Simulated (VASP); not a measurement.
The system is PbO2.

```
CELL_PARAMETERS angstrom
0.00000 2.57000 2.57000
2.57000 0.00000 2.57000
2.57000 2.57000 0.00000
ATOMIC_POSITIONS crystal
Pb 0.00000 0.00000 0.00000
O 0.25000 0.25000 0.25000
O 0.75000 0.75000 0.75000
```

```yaml
Program: VASP 6.6.1
Task: relaxation of cell and atoms
Functional: r2SCAN
Potentials_or_basis: VASP PAW PBE potentials, release 64 (Pb_d, O)
Cutoff: 660 eV
k_mesh: 7 × 7 × 7
Occupations: gaussian, width 0.02 eV
Spin: no spin polarisation
```

At the start: pressure 22.8 GPa; volume 11.32 Å³/atom.

Q: Where does the relaxation end?

A: Over 3 steps the energy falls by 81.6 meV/atom and the volume is 12.62 Å³/atom (+11.5 %); space group Fm-3m (No. 225, to 0.1 Å) before and after.

Step by step:
| step | energy change (eV) | largest force (eV/Å) | pressure (GPa) | volume (Å³) |
| --- | --- | --- | --- | --- |
| 1 | 0.0000 | 0.0000 | 22.78 | 33.95 |
| 2 | -0.0123 | 0.0000 | -14.06 | 42.49 |
| 3 | -0.2448 | 0.0000 | -0.34 | 37.86 |

Final structure:
```xyz
3
Lattice="0.0000 2.6652 2.6652 2.6652 0.0000 2.6652 2.6652 2.6652 0.0000" Properties=species:S:1:pos:R:3 pbc="T T T"
Pb    0.0000    0.0000    0.0000
O     1.3326    1.3326    1.3326
O     3.9979    3.9979    3.9979
```

Caveat: the PAW data sets were made with another functional, which shifts forces and pressure a little.

The r2SCAN cell relaxation behind this (3 atoms in its input) needed 4 min of wall time on one MPI rank of Intel Xeon Platinum 8375C (Ice Lake). Command: `mpirun -np 1 vasp_std > vasp.out`. The host was shared with other jobs.
